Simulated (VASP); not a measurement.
A run of VASP 6.6.1 is set up as follows.

The input INCAR:

```
SYSTEM = InP
ALGO = Normal
EDIFF = 1E-6
ENCUT = 500
GGA = PE
GGA_COMPAT = .FALSE.
ISIF = 2
ISMEAR = 0
LASPH = .TRUE.
LCHARG = .FALSE.
LREAL = .FALSE.
LWAVE = .FALSE.
NBANDS = 16
NELM = 120
PREC = Accurate
SIGMA = 0.05
```

File KPOINTS:

```
k-points
0
G
  6 6 6
  0 0 0
```

Contents of POSCAR:

```
InP
1.0
    0.0000000000      2.9669571886      2.9669571886
    2.9669571886      0.0000000000      2.9669571886
    2.9669571886      2.9669571886      0.0000000000
In P
1 1
Direct
    0.0000000000      0.0000000000      0.0000000000
    0.2500000000      0.2500000000      0.2500000000
```

Potentials or basis: VASP PAW PBE potentials, release 64 (In_d, P).

Command:

```sh
$ cat potpaw_PBE.64/In_d/POTCAR potpaw_PBE.64/P/POTCAR > POTCAR
$ mpirun -np 1 vasp_std > vasp.out
```

Q: Estimate the pressure.

A: 0.7 GPa.

Q: What does it give for the band gap on the k mesh?

A: 0.51 eV.

Caveat: semilocal functionals underestimate gaps, and a narrow one can read as zero; spin-orbit coupling is left out, which moves the levels of the heavy elements.

The PBE single point behind this (2 atoms in its input) took 12 s on one MPI rank of Intel Xeon 8481C. The host was shared with other jobs, which can slow a run.
